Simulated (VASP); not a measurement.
Input of a VASP 6.6.1 run:

File INCAR:

```
SYSTEM = Ba
  PREC = Accurate
  ENCUT = 520
  EDIFF = 1E-6
  ISMEAR = 0
  SIGMA = 0.1
  LREAL = .FALSE.
  LASPH = .TRUE.
  NELM = 80
  ALGO = Fast
  ISIF = 2
  LWAVE = .FALSE.
  LCHARG = .TRUE.
  GGA = PE
  LELF = .TRUE.
  LVHAR = .TRUE.
  NBANDS = 11
```

Contents of KPOINTS:

```
regular mesh
0
G
  4 4 4
  0 0 0
```

Contents of POSCAR:

```
Ba
1.0
    2.6274030500     -3.0874784600      0.0000000000
    2.6274030500      3.0874784600      0.0000000000
    0.0000000000      0.0000000000      4.6145317500
Ba
1
Direct
    0.5000000000      0.5000000000      0.5000000000
```

Potentials or basis: VASP PAW PBE potentials, release 64 (Ba_sv).

Launch:

```console
$ cat potpaw_PBE.64/Ba_sv/POTCAR > POTCAR
$ mpirun -np 1 vasp_std > vasp.out
```

(1) What does it give for the pressure?

(2) Predict the band gap on the k mesh.

Results:

(1) -0.7 GPa.

(2) zero (bands 5 and 6 overlap by 0.14 eV).

Caveat: the k points lie up to 0.39 Å⁻¹ apart; spin-orbit coupling is left out, which moves the levels of the heavy elements.

Time and hardware: the PBE single point behind this took 22 s of wall time on one MPI rank of virtual AMD Turin. The host was shared with other jobs, which can slow a run.
